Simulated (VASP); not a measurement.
# GaSi16O32 (a cell with a defect) in VASP: further runs, part 2 of 2

VASP 6.6.1.

### Step 3. Single point, PBEsol, collinear spin

The input, INCAR:

```
PREC     = Accurate       # precision mode
ENCUT    = 520            # plane-wave cutoff, eV
EDIFF    = 1E-6           # SCF threshold, eV
ISMEAR   = -1             # smearing method
SIGMA    = 0.02           # smearing width, eV
LREAL    = Auto         
LASPH    = T              # aspherical terms in the spheres
NELM     = 200            # most SCF steps
ALGO     = Normal         # electronic algorithm
ISIF     = 2              # what is computed and relaxed
LWAVE    = F              # write WAVECAR
LCHARG   = F              # write CHGCAR
ISPIN    = 2              # spin polarisation
MAGMOM   = 0 0 0 0 0 0 0 0 0 0 0 0 0 0 0 0 0 0 0 0 0 0 0 0 0 0 0 0 0 0 0 0 0 0 0 0 0 0 0 0 0 0 0 0 0 0 0 0 1 # initial moments
LORBIT   = 11             # projections on sites
GGA      = PS             # functional
NBANDS   = 168            # bands
GGA_COMPAT= F
```

The input, KPOINTS:

```
Automatic mesh
0
Gamma
  1 1 1
```

The input, POSCAR:

```
GaSi16O32
1.0
    0.0543100000      6.1855000000      6.1923340000
    0.0543100000     -6.1855000000      6.1923340000
    7.1400000000      0.0000000000      0.0000000000
Si O Ga
16 32 1
Direct
    0.1619081782      0.8819793123      0.6362053880
    0.3637444317      0.0778176675      0.1028457650
    0.3193169024      0.6070220192      0.8456289262
    0.1398539072      0.4260393408      0.3741689549
    0.3507784251      0.1789410635      0.5398922878
    0.5700995425      0.3954491505      0.7241542088
    0.1443630746      0.3069691695      0.9811327935
    0.9086614399      0.0643157929      0.7603021858
    0.6814980479      0.3995159931      0.1364131831
    0.8315054390      0.5799978810      0.5618825287
    0.8015589362      0.0931440950      0.3374381902
    0.6139578823      0.8971686170      0.8796541624
    0.8527050303      0.6816921776     -0.0017133211
    0.0714999548      0.8904636602      0.1926268566
    0.6165201078      0.8218389988      0.4605998203
    0.4180492215      0.6081551143      0.2229365326
    0.7219789726      0.2288741306      0.2154144493
    0.4857622547      0.0022605167     -0.0345524533
    0.0079372801      0.7248558800      0.0960086840
    0.4848451655      0.7560762705      0.3207710864
    0.6108801183      0.3990783238      0.9421357363
    0.3859977909      0.1292683430      0.3263047474
    0.8909695573      0.1502371993      0.5538588321
    0.0883381581      0.3314227915      0.1985438071
    0.2647899589      0.0400708577      0.6601880965
    0.2160360400      0.9572372363      0.0784705222
    0.1890206717      0.5024149001      0.9415613633
    0.2625656668      0.5276210382      0.2796757647
    0.3249485875      0.2400241675      1.0208006064
   -0.0024119326      0.9005708497      0.7557452366
    0.2066286080      0.3051493420      0.5325217562
    0.4228087628      0.5184841326      0.6920277847
    0.2418444636      0.7447140780      0.7340504210
   -0.0086419920      0.5076299342      0.4706582584
    0.5079149746      0.2213577035      0.6510914847
    0.9843674529      0.1701891327      0.9292851585
    0.1187738530      0.8541064858      0.4122356959
    0.8604374454      0.6508828419      0.7799328004
    0.4216789410      0.6772120426      0.0212351864
    0.5584603709      0.8150766509      0.6824374236
    0.8255012734      0.5241836758      0.0937673124
    0.7202469304      0.4394288882      0.5898064435
    0.6510485254      0.9993307985      0.4271663724
    0.7477500925      0.0107522751      0.8100848370
    0.7694880122      0.7323851103      0.4232959763
    0.5485818813      0.4747640816      0.2685605155
    0.6973915074      0.7907065183      0.0503615401
    0.9332437812      0.0092764382      0.2443153679
   -0.0499076442      0.3729199365      0.7488315410
```

Potentials or basis: VASP PAW PBE potentials, release 64 (Si, O, Ga_d).

The run is started by

```bash
> cat potpaw_PBE.64/Si/POTCAR potpaw_PBE.64/O/POTCAR potpaw_PBE.64/Ga_d/POTCAR > POTCAR
> mpirun -np 1 vasp_gam > vasp.out
```

Run time: 8.3 min. Hardware: 1 thread of Oxide Virtual Turin-like, shared host; peak memory 0.73 GiB.

The run converged. Its results:

* Free energy: -384.5822 eV
* Pressure: 4.8 GPa
* Largest force: 5.571 eV/Å
* Band gap on the k mesh: 0.83 eV
* Net moment: 1.00 μB per cell
* Site moments: Si +0.00, +0.01, +0.18, -0.00 (each value once); O +0.00, +0.01, -0.00, +0.07, +0.02, +0.09, +0.04 (each value once); Ga +0.16 μB
* Valence electrons inside the program's atomic spheres: Si 1.61, 1.63, 1.67, 1.70, 1.58, 1.56, 1.52, 1.71, 1.66, 1.55, 1.60, 1.62, 1.72, 1.57, 1.68, 1.73; O 5.20, 5.27, 5.19, 5.24, 5.32, 5.12, 5.26, 5.17, 5.16, 5.30, 5.21, 5.18, 5.29, 5.15, 5.09, 5.22, 5.13 (each value once); Ga 11.66

Forces on the atoms (eV/Å):
```
Si  -1.248 -2.319  0.668
Si   1.699 -0.178 -1.714
Si   0.737 -0.349 -0.561
Si   0.926  0.649 -2.032
Si   0.164 -0.557 -1.640
Si  -1.518 -1.190 -2.228
Si  -0.344 -0.365  1.471
Si  -0.246  1.420  2.246
Si   3.167  0.504  2.415
Si  -0.136 -1.575  3.937
Si   4.427 -3.058 -0.365
Si  -0.160  1.814  0.157
Si   0.305 -2.657 -0.053
Si   1.369  0.713 -1.432
Si   0.712 -2.202 -1.444
Si   2.084  2.423  0.344
O    0.118 -0.007  0.955
O    1.124 -0.156  0.116
O    1.452 -1.117  4.102
O    2.631 -1.179  1.212
O   -4.640 -0.400 -1.950
O   -0.907  1.028 -0.649
O   -1.433 -0.235 -0.174
O   -0.615 -0.026 -2.410
O   -0.690  0.395 -0.371
O    0.575 -0.159  0.541
O   -0.639  0.683 -0.002
O    0.779 -0.839  3.019
O   -1.866 -2.303 -0.110
O   -1.245  0.848  1.843
O   -0.165  0.109  0.964
O   -0.030  2.584  0.531
O    0.006  1.109 -0.281
O   -0.032 -1.340  0.461
O    0.275 -1.509  1.783
O   -0.472  0.861 -0.768
O    0.750  0.964  0.357
O   -3.481 -0.061 -0.501
O   -3.890 -0.571 -0.733
O    0.462  0.388 -0.069
O    2.535  2.035 -4.524
O   -0.278 -1.598 -2.686
O   -1.593  0.373  1.742
O    1.277 -2.210 -2.548
O    1.747  4.724 -0.785
O   -0.197  0.089 -0.003
O   -2.077  0.504  0.871
O   -2.580  2.474 -0.023
Ga   1.161  1.467  0.320
```

Stress tensor (GPa, compression positive):
```
 2.41  1.23 -1.94
 1.23  6.58 -0.25
-1.94 -0.25  5.33
```

Levels at points of the mesh, in eV from the valence-band top:
Spin up:
| k point | band 132 | band 133 | band 134 | band 135 | band 136 | band 137 | band 138 | band 139 |
| --- | --- | --- | --- | --- | --- | --- | --- | --- |
| (0.00, 0.00, 0.00) | -4.35 | -4.14 | -2.49 | 0.00 | 0.93 | 1.93 | 2.08 | 2.62 |
Spin down:
| k point | band 132 | band 133 | band 134 | band 135 | band 136 | band 137 |
| --- | --- | --- | --- | --- | --- | --- |
| (0.00, 0.00, 0.00) | -4.34 | -4.10 | -2.27 | 0.83 | 0.97 | 2.07 |

Caveat: the k points lie up to 0.88 Å⁻¹ apart, too coarse for converged energies, forces and pressures; the PAW data sets were made with another functional, which shifts forces and pressure a little.

### Step 4. Single point, PBEsol, collinear spin

The input, INCAR:

```
SYSTEM = GaSi16O32
PREC     = Accurate       ! precision mode
ENCUT    = 520            ! plane-wave cutoff, eV
EDIFF    = 1E-6           ! SCF threshold, eV
ISMEAR   = -1             ! smearing method
SIGMA    = 0.02           ! smearing width, eV
LREAL    = Auto         
LASPH    = .True.         ! aspherical terms in the spheres
NELM     = 200            ! most SCF steps
ALGO     = Normal         ! electronic algorithm
ISIF     = 2              ! what is computed and relaxed
LWAVE    = .False.        ! write WAVECAR
LCHARG   = .False.        ! write CHGCAR
ISPIN    = 2              ! spin polarisation
MAGMOM   = 0 0 0 0 0 0 0 0 0 0 0 0 0 0 0 0 0 0 0 0 0 0 0 0 0 0 0 0 0 0 0 0 0 0 0 0 0 0 0 0 0 0 0 0 0 0 0 0 1 ! initial moments
LORBIT   = 11             ! projections on sites
GGA      = PS             ! functional
NBANDS   = 168            ! bands
GGA_COMPAT= .False.
```

The input, KPOINTS:

```
regular mesh
0
Gamma
  1 1 1
  0 0 0
```

The input, POSCAR:

```
GaSi16O32
1.0
    0.0543100000      6.1855000000      6.1923340000
    0.0543100000     -6.1855000000      6.1923340000
    7.1400000000      0.0000000000      0.0000000000
Si O Ga
16 32 1
Direct
    0.1467850424      0.8807596605      0.6251392223
    0.3196089150      0.0781247989      0.0946777426
    0.3116428178      0.6053458330      0.8596776395
    0.1294564324      0.4257784758      0.3589699149
    0.3291549154      0.1719485457      0.5121967887
    0.5498958860      0.3775250186      0.7060408642
    0.1291411802      0.3090296290      0.9690900481
    0.8756466685      0.0718312938      0.7542076291
    0.6802795111      0.3823731171      0.0991859014
    0.8461278836      0.5662151845      0.5585007910
    0.7829247400      0.0859721897      0.3486989086
    0.5964723169      0.8874269689      0.9216119650
    0.8511800729      0.6634992064     -0.0236361669
    0.0425601195      0.8922893249      0.1964325387
    0.6097900251      0.8077691699      0.5063742801
    0.4407066052      0.6009361744      0.2491496331
    0.7365344312      0.2339881536      0.2272816412
    0.4822035582     -0.0198415473      0.0394102408
    0.0090637134      0.7332250585      0.0912445794
    0.4697738658      0.7341340630      0.3918789580
    0.6013115815      0.3168074993      0.9203132987
    0.3872053885      0.1369588442      0.2969933670
    0.8651459616      0.1561167804      0.5423158572
    0.0808928973      0.3103812168      0.1951470452
    0.2518429315      0.0336552345      0.6207415399
    0.1654780505      0.9862686091      0.0837603136
    0.1714914955      0.4984982047      0.9445256106
    0.2839650254      0.5162502085      0.3072465421
    0.3008131938      0.2171821211      0.9457657807
   -0.0038199545      0.9193390464      0.7329241118
    0.1941938167      0.3074587104      0.5200777663
    0.4215322772      0.5038700025      0.7027228855
    0.2329926796      0.7397261692      0.7414666162
   -0.0137486434      0.5236210114      0.4147911529
    0.4806657608      0.2193449298      0.6240311512
    0.9537663324      0.1812499635      0.8963945749
    0.0997591195      0.8337984050      0.4144255589
    0.9191107077      0.6146082422      0.7670173283
    0.4145123268      0.6636271922      0.0280176811
    0.5652020242      0.8081896566      0.7142312462
    0.8167620042      0.4910001417      0.0502206496
    0.6921284638      0.4461176321      0.5835548816
    0.6508785853      0.9852088738      0.4250201807
    0.7148826078      0.0295216831      0.8522929136
    0.7783346558      0.7174179958      0.4648551363
    0.5640433869      0.4630652930      0.2395823148
    0.7272145141      0.7842349652      0.0338113696
    0.9152662967      0.0125421839      0.2125785324
   -0.0311784204      0.3543037557      0.7049791405
```

The run is started by

```bash
> cat potpaw_PBE.64/Si/POTCAR potpaw_PBE.64/O/POTCAR potpaw_PBE.64/Ga_d/POTCAR > POTCAR
> mpirun -np 1 vasp_gam > vasp.out
```

It took 9.1 min on 1 thread of Oxide Virtual Turin-like, shared host; peak memory 0.72 GiB.

The run converged. Its results:

| Property | Result |
| --- | --- |
| Free energy | -385.8558 eV |
| Pressure | 6.2 GPa |
| Largest force | 5.177 eV/Å |
| Band gap on the k mesh | 0.76 eV |
| Net moment | 1.00 μB per cell |
| Site moments | Si +0.00, +0.01, -0.00, +0.15, +0.02 (each value once); O -0.00, +0.00, +0.01, +0.07, +0.02, +0.03, +0.09, +0.04 (each value once); Ga +0.19 μB |
| Valence electrons inside the program's atomic spheres | Si 1.65, 1.64, 1.61, 1.69, 1.53, 1.66, 1.72, 1.60, 1.62, 1.71 (each value once); O 5.22, 5.23, 5.17, 5.25, 5.18, 5.16, 5.21, 5.29, 5.19, 5.20, 5.26, 5.27 (each value once); Ga 11.77 |

Forces on the atoms (eV/Å):
```
Si  -0.543  2.169  0.132
Si   0.205  2.509  2.911
Si  -2.169  0.512 -2.725
Si  -1.008  2.115  0.895
Si  -0.697 -0.872  0.974
Si   0.784  1.984 -0.408
Si  -0.336 -0.517  1.004
Si  -0.643  2.337 -2.484
Si   2.664  2.560 -2.163
Si   1.417  1.053 -1.614
Si  -1.390 -0.481  3.795
Si  -2.347  2.013  3.114
Si   0.415  4.176  3.031
Si   2.649  3.422 -2.248
Si  -3.704  1.442  2.851
Si  -1.602  0.437 -2.669
O   -0.403 -0.873  0.085
O    0.978 -2.813 -1.940
O   -0.971 -0.914 -1.701
O    0.223 -0.356  1.234
O   -2.654 -1.078 -0.055
O    0.267 -1.054 -1.269
O    0.737  0.846 -0.811
O   -1.417  0.569 -0.480
O    0.247  1.050 -0.930
O   -0.568  1.413  1.106
O   -0.138  1.088  1.392
O    0.027 -0.749  0.540
O    0.563 -1.392 -0.738
O    1.304 -3.633 -1.157
O    0.276  0.436 -0.270
O    1.842 -3.065  0.106
O   -0.975 -1.144  0.893
O   -0.266 -1.402  0.319
O   -0.479 -0.045  0.579
O    1.770  0.156  1.595
O   -1.722 -0.146  0.645
O   -0.022 -2.587  0.287
O    1.610  0.416  1.702
O    3.843 -0.837 -0.900
O   -0.006 -0.122  1.751
O    0.138 -0.301  0.965
O    0.962  0.766 -3.985
O   -0.828  0.462 -0.782
O   -0.283 -2.881 -0.549
O    0.521 -1.870  0.543
O   -0.132 -2.430 -1.659
O    1.444 -3.156 -1.475
Ga   0.418  0.787  0.565
```

Stress tensor (GPa, compression positive):
```
 4.71 -1.21  0.60
-1.21  5.75 -1.02
 0.60 -1.02  8.02
```

Levels at points of the mesh, in eV from the valence-band top:
Spin up:
| k point | band 132 | band 133 | band 134 | band 135 | band 136 | band 137 | band 138 | band 139 |
| --- | --- | --- | --- | --- | --- | --- | --- | --- |
| (0.00, 0.00, 0.00) | -4.11 | -3.97 | -2.00 | 0.00 | 1.40 | 2.52 | 2.78 | 3.18 |
Spin down:
```
           k point  band 130  band 131  band 132  band 133  band 134  band 135  band 136  band 137  band 138  band 139
(0.00, 0.00, 0.00)     -4.19     -4.13     -4.07     -3.95     -1.71      0.76      1.42      2.66      2.87      3.20
```

Caveat: the k points lie up to 0.88 Å⁻¹ apart, too coarse for converged energies, forces and pressures; the PAW data sets were made with another functional, which shifts forces and pressure a little.

### Step 5. The runs side by side

| cell | gap on the mesh (eV) | pressure (GPa) | moment (μB) | largest force (eV/Å) |
| --- | --- | --- | --- | --- |
| as given, atomic positions A | 0.77 | 5.5 | 1.00 | 7.54 |
| as given, atomic positions B | 0.83 | 4.8 | 1.00 | 5.57 |
| as given, atomic positions C | 0.76 | 6.2 | 1.00 | 5.18 |

Alike in all rows: task single point; level PBEsol; potentials or basis VASP PAW PBE potentials, release 64 (Si, O, Ga_d); spin collinear; k mesh 1 × 1 × 1; cutoff (eV) 520; smearing fermi-dirac 0.02 eV.

Caveats: all runs use coarse meshes; the PAW data sets were made with another functional, which shifts forces and pressure a little.

Absolute energies hang on the potentials; compare differences alone.
